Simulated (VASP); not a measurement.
# Ti5Si in VASP: relaxation of the atoms with LDA

Aim: the relaxation of the atoms of Ti5Si with LDA.

Program: VASP 6.6.1. These are calculated values, not measurements. Logs are shortened: lines on timing, memory, paths and dates and some standing lists are left out, and cuts for length are marked.

## 1. The cell of the first run

The cell holds a slab with vacuum, 6 atoms: a = 2.864 Å, b = 2.864 Å, c = 24.491 Å, α = 90.00°, β = 90.00°, γ = 120.00°.

## 2. Relaxation of the atoms, LDA

Contents of INCAR:

```
SYSTEM = Ti5Si
  ALGO = Fast
  DIPOL = 0.5 0.5 0.393
  EDIFF = 1E-6
  EDIFFG = -0.025
  ENCUT = 520
  GGA = CA
  IBRION = 2
  IDIPOL = 3
  ISIF = 2
  ISMEAR = 0
  LASPH = .TRUE.
  LCHARG = .FALSE.
  LDIPOL = .TRUE.
  LREAL = .FALSE.
  LWAVE = .FALSE.
  NELM = 100
  NSW = 36
  PREC = Accurate
  SIGMA = 0.1
```

Contents of KPOINTS:

```
k-points
0
G
  9 9 1
  0 0 0
```

Contents of POSCAR:

```
Ti5Si
1.0
    2.8641158409      0.0000000000      0.0000000000
   -1.4320579204      2.4803970776      0.0000000000
    0.0000000000      0.0000000000     24.4912645050
Ti Si
5 1
Selective dynamics
Direct
    0.6666666667      0.3333333333      0.1633235393  F F F
    0.3333333333      0.6666666667      0.2559152254  F F F
    0.6666666667      0.3333333333      0.3495151210  F F F
    0.3333333333      0.6666666667      0.4443907924  F F F
    0.6666666667      0.3333333333      0.5304448246  F F F
    0.6666666667      0.8333333333      0.6159975341  F F T
```

Potentials or basis: VASP PAW LDA potentials, release 64 (Ti_sv, Si).

Run with:

```sh
$ cat potpaw_LDA.64/Ti_sv/POTCAR potpaw_LDA.64/Si/POTCAR > POTCAR
$ mpirun -np 1 vasp_std > vasp.out
```

OUTCAR:

```text
SYSTEM = Ti5Si
   EDIFF = 1E-6
   EDIFFG = -0.025
   ENCUT = 520
   GGA = CA
   IBRION = 2
   ISIF = 2
   ISMEAR = 0
   LASPH = .TRUE.
   LREAL = .FALSE.
   NELM = 100
   NSW = 36
   PREC = Accurate

 ion  position               nearest neighbor table
   1  0.667  0.333  0.163-   2 2.81   2 2.81   2 2.81
   2  0.333  0.667  0.256-   1 2.81   1 2.81   1 2.81   3 2.83   3 2.83   3 2.83
   3  0.667  0.333  0.350-   2 2.83   2 2.83   2 2.83   4 2.85   4 2.85   4 2.85
   4  0.333  0.667  0.444-   5 2.68   5 2.68   5 2.68   3 2.85   3 2.85   3 2.85
   5  0.667  0.333  0.530-   6 2.54   6 2.54   4 2.68   4 2.68   4 2.68
   6  0.667  0.833  0.616-   5 2.54   5 2.54

  LATTYP: Found a hexagonal cell.
 ALAT       =     2.8641158409
 C/A-ratio  =     8.5510733034

  Lattice vectors:

 A1 = (   2.8641158409,   0.0000000000,   0.0000000000)
 A2 = (  -1.4320579204,   2.4803970776,   0.0000000000)
 A3 = (   0.0000000000,   0.0000000000,  24.4912645050)

Analysis of symmetry for initial positions (statically):
=====================================================================
 Subroutine PRICEL returns:
 Original cell was already a primitive cell.

 Routine SETGRP: Setting up the symmetry group for a
 hexagonal supercell.

 Subroutine GETGRP returns: Found  2 space group operations
 (whereof  2 operations were pure point group operations)
 out of a pool of 24 trial point group operations.

The static configuration has the point symmetry C_1h.

Analysis of symmetry for dynamics (positions and initial velocities):
=====================================================================
 Subroutine PRICEL returns:
 Original cell was already a primitive cell.

 Routine SETGRP: Setting up the symmetry group for a
 hexagonal supercell.

 Subroutine GETGRP returns: Found  2 space group operations
 (whereof  2 operations were pure point group operations)
 out of a pool of 24 trial point group operations.

The dynamic configuration has the point symmetry C_1h.

Analysis of constrained symmetry for selective dynamics:
=====================================================================
 Subroutine PRICEL returns:
 Original cell was already a primitive cell.

 Routine SETGRP: Setting up the symmetry group for a
 hexagonal supercell.

 Subroutine GETGRP returns: Found  2 space group operations
 (whereof  2 operations were pure point group operations)
 out of a pool of 24 trial point group operations.

The constrained configuration has the point symmetry C_1h.

 Subroutine INISYM returns: Found  2 space group operations
 (whereof  2 operations are pure point group operations),
 and found     1 'primitive' translations

----------------------------------------------------------------------------------------

                                     Primitive cell

  volume of cell :     173.9895

  direct lattice vectors                    reciprocal lattice vectors
     2.864115841  0.000000000  0.000000000     0.349147889  0.201580628  0.000000000
    -1.432057920  2.480397078  0.000000000     0.000000000  0.403161256  0.000000000
     0.000000000  0.000000000 24.491264505     0.000000000  0.000000000  0.040830885

  length of vectors
     2.864115841  2.864115841 24.491264505     0.403161256  0.403161256  0.040830885

  position of ions in fractional coordinates (direct lattice)
     0.666666667  0.333333333  0.163323539
     0.333333333  0.666666667  0.255915225
     0.666666667  0.333333333  0.349515121
     0.333333333  0.666666667  0.444390792
     0.666666667  0.333333333  0.530444825
     0.666666667  0.833333333  0.615997534

  ion indices of the primitive-cell ions
   primitive index   ion index
                 1           1
                 2           2
                 3           3
                 4           4
                 5           5
                 6           6

----------------------------------------------------------------------------------------

 KPOINTS: k-points

Automatic generation of k-mesh.
[... 22 lines left out ...]
            Coordinates               Weight
  0.000000  0.000000  0.000000      1.000000
  0.111111 -0.000000  0.000000      2.000000
  0.000000  0.111111  0.000000      4.000000
  0.222222 -0.000000  0.000000      2.000000
  0.000000  0.222222  0.000000      4.000000
  0.333333 -0.000000  0.000000      2.000000
[... 16 lines left out ...]
 -0.222222 -0.444444  0.000000      4.000000
  0.444444  0.333333  0.000000      4.000000
   k-points           NKPTS =     25   k-points in BZ     NKDIM =     25   number of bands    NBANDS=     38
   number of dos      NEDOS =    301   number of ions     NIONS =      6
   total plane-waves  NPLWV = 110592
   dimension x,y,z NGX =    24 NGY =   24 NGZ =  192
   dimension x,y,z NGXF=    48 NGYF=   48 NGZF=  384
   ions per type =               5   1
   NGX,Y,Z   is equivalent  to a cutoff of  13.93, 13.93, 13.03 a.u.
   NGXF,Y,Z  is equivalent  to a cutoff of  27.86, 27.86, 26.07 a.u.
 SYSTEM =  Ti5Si
   PREC   = accura    normal or accurate (medium, high low for compatibility)
   ISTART =      0    job   : 0-new  1-cont  2-samecut
   ICHARG =      2    charge: 1-file 2-atom 10-const
   ISPIN  =      1    spin polarized calculation?
   LNONCOLLINEAR =      F non collinear calculations
   LSORBIT =      F    spin-orbit coupling
   LASPH  =      T    aspherical Exc in radial PAW
   ENCUT  =  520.0 eV  38.22 Ry    6.18 a.u.   5.33  5.33 45.54*2*pi/ulx,y,z
   NELM   =    100;   NELMIN=  2; NELMDL= -5     # of ELM steps
   EDIFF  = 0.1E-05   stopping-criterion for ELM
   LREAL  =      F    real-space projection
   EDIFFG = -.3E-01   stopping-criterion for IOM
   NSW    =     36    number of steps for IOM
   IBRION =      2    ionic relax: 0-MD 1-quasi-New 2-CG
   NFREE  =      1    steps in history (QN), initial steepest desc. (CG)
   ISIF   =      2    stress and relaxation
   ISYM   =      2    0-nonsym 1-usesym 2-fastsym
   POTIM  = 0.5000    time-step for ionic-motion
   TEBEG  =    0.0;   TEEND  =   0.0 temperature during run
   PSTRESS=    0.0 pullay stress
   NELECT =      64.0000    total number of electrons
   NUPDOWN=      -1.0000    fix difference up-down
   EMIN   =  10.00;   EMAX   =-10.00  energy-range for DOS
   EFERMI =   0.00;   METHOD = LEGACY
   ISMEAR =     0;   SIGMA  =   0.10  broadening in eV -4-tet -1-fermi 0-gaus
   EFERMI_NEDOS =   21; number of points for ismear=-14 and -15
   IALGO  =     68    algorithm
   IMIX   =      4    mixing-type and parameters
     AMIX     =   0.40;   BMIX     =  1.00
     AMIX_MAG =   1.60;   BMIX_MAG =  1.00
  volume/ion in A,a.u.               =      29.00       195.69
  Fermi-wavevector in a.u.,A,eV,Ry     =   1.172989  2.216627 18.720289  1.375902
  Thomas-Fermi vector in A             =   2.309409
   LORBIT       =      0    0 simple, 1 ext, 2 COOP (PROOUT), +10 PAW based schemes
   GGA     = CA    functional components
   LHFCALC =     F    Hartree Fock is set to
   AEXX    =    0.0000 exact exchange contribution
   IVDW    =     0    specifies the selected vdW correction
   LEPSILON=     F    determine dielectric tensor
   LRPA    =     F    only Hartree local field effects (RPA)
 conjugate gradient relaxation of ions
 non-spin polarized calculation
 RMM-DIIS sequential band-by-band and
 Gauss-broadening in eV      SIGMA  =   0.10
  energy-cutoff  :      520.00
  volume of cell :      173.99
 maximum number of plane-waves:      4747
 NGX is ok and might be reduce to    24

--------------------------------------- Ionic step        1  -------------------------------------------

 number of electron      64.0000008 magnetization

 Free energy of the ion-electron system (eV)
  ---------------------------------------------------
  ext. energy  EPLUGINS =         0.00000000
  ---------------------------------------------------
  free energy    TOTEN  =       -47.06973774 eV

  energy without entropy =      -47.02713023  energy(sigma->0) =      -47.04843398

------------------------ aborting loop EDIFF was not reached (unconverged)  ----------------------------

  FORCE on cell =-STRESS in cart. coord.  units (eV):
  Direction    XX          YY          ZZ          XY          YZ          ZX
  --------------------------------------------------------------------------------------
  -------------------------------------------------------------------------------------
  Total       -2.8689013     -2.0711008      0.4768430     -0.6909154     -0.0683164     -0.1183274
  in kB      -26.4181977    -19.0716747      4.3909954     -6.3622756     -0.6290892     -1.0896142
  external PRESSURE =     -13.6996257 kB  Pullay stress =       0.0000000 kB
[... 101 lines left out ...]
  FREE ENERGIE OF THE ION-ELECTRON SYSTEM (eV)
  ---------------------------------------------------
  free  energy   TOTEN  =       -47.0932129889 eV

  energy  without entropy=      -47.0518468658  energy(sigma->0) =      -47.07252993

 dipolmoment           0.000000      0.000000     -0.046696 electrons x Angstroem

--------------------------------------- Ionic step        4  -------------------------------------------

 number of electron      64.0000008 magnetization

------------------------ aborting loop because EDIFF is reached ----------------------------------------
[... 35 lines left out ...]
--------------------------------------- Ionic step        5  -------------------------------------------

 number of electron      64.0000008 magnetization

 dipolmoment           0.000000      0.000000      0.019656 electrons x Angstroem

 Free energy of the ion-electron system (eV)
  ---------------------------------------------------
  ext. energy  EPLUGINS =         0.00000000
  ---------------------------------------------------
  free energy    TOTEN  =       -47.09696762 eV

  energy without entropy =      -47.05614810  energy(sigma->0) =      -47.07655786

 E-fermi :   2.7790     XC(G=0):  -7.3869

 val. band max:        2.7488094964   @ k =   0.2222   0.2222   0.0000
 cond. band min:       2.8016296789   @ k =   0.3333  -0.0000   0.0000
 fundamental gap:      0.0528201825
 Fermi energy:         2.7790019549

 k-point     1 :       0.0000    0.0000    0.0000
  band No.  band energies     occupation
      1     -53.3748      2.00000
      2     -53.2012      2.00000
      3     -53.1624      2.00000
      4     -53.0886      2.00000
      5     -53.0091      2.00000
      6     -30.2657      2.00000
[... 973 lines left out ...]
     37       3.1663      0.00000
     38       3.3616      0.00000

 [... further k-points ...]

------------------------ aborting loop because EDIFF is reached ----------------------------------------

 vacuum level on the upper side and lower side of the slab       (xc-potential included)         0.237        -0.257

  FORCE on cell =-STRESS in cart. coord.  units (eV):
  Direction    XX          YY          ZZ          XY          YZ          ZX
  --------------------------------------------------------------------------------------
  -------------------------------------------------------------------------------------
  Total       -3.0489554     -2.3848714     -0.3482517     -0.5751137     -0.0576921     -0.0999256
  in kB      -28.0762215    -21.9610217     -3.2068664     -5.2959184     -0.5312558     -0.9201621
  external PRESSURE =     -17.7480365 kB  Pullay stress =       0.0000000 kB
[... 21 lines left out ...]
  FREE ENERGIE OF THE ION-ELECTRON SYSTEM (eV)
  ---------------------------------------------------
  free  energy   TOTEN  =       -47.0969676205 eV

  energy  without entropy=      -47.0561480967  energy(sigma->0) =      -47.07655786

 reached required accuracy - stopping structural energy minimisation

 vacuum level on the upper side and lower side of the slab         7.960         7.400
```

It took 24 min on 1 thread of Oxide Virtual Turin-like, shared host; peak memory 0.29 GiB.

What came out:

```
Free energy               : -47.0970 eV
Energy gained by relaxing : 4.5 meV/atom
Ionic steps               : 5
Band gap on the k mesh    : zero (bands 32 and 33 overlap by 0.93 eV)
```

The path:
| step | energy change (eV) | largest force on free atoms (eV/Å) | pressure (GPa) |
| --- | --- | --- | --- |
| 1 | 0.0000 | 0.5739 | -1.37 |
| 2 | -0.0136 | 0.3892 | -1.35 |
| 3 | -0.0235 | 0.1974 | -1.55 |
| 4 | -0.0253 | 0.1328 | -1.90 |
| 5 | -0.0272 | 0.0071 | -1.77 |

Final structure:
```yaml
crystal:
  lattice:
    - [2.86412, 0.00000, 0.00000]
    - [-1.43206, 2.48040, 0.00000]
    - [0.00000, 0.00000, 24.49126]
  atoms:
    - { symbol: Ti, position: [0.66667, 0.33333, 0.16332] }
    - { symbol: Ti, position: [0.33333, 0.66667, 0.25592] }
    - { symbol: Ti, position: [0.66667, 0.33333, 0.34952] }
    - { symbol: Ti, position: [0.33333, 0.66667, 0.44439] }
    - { symbol: Ti, position: [0.66667, 0.33333, 0.53044] }
    - { symbol: Si, position: [0.66667, 0.83333, 0.62015] }
```

The gap in the log of VASP goes by the Fermi energy; the results here count the filled bands.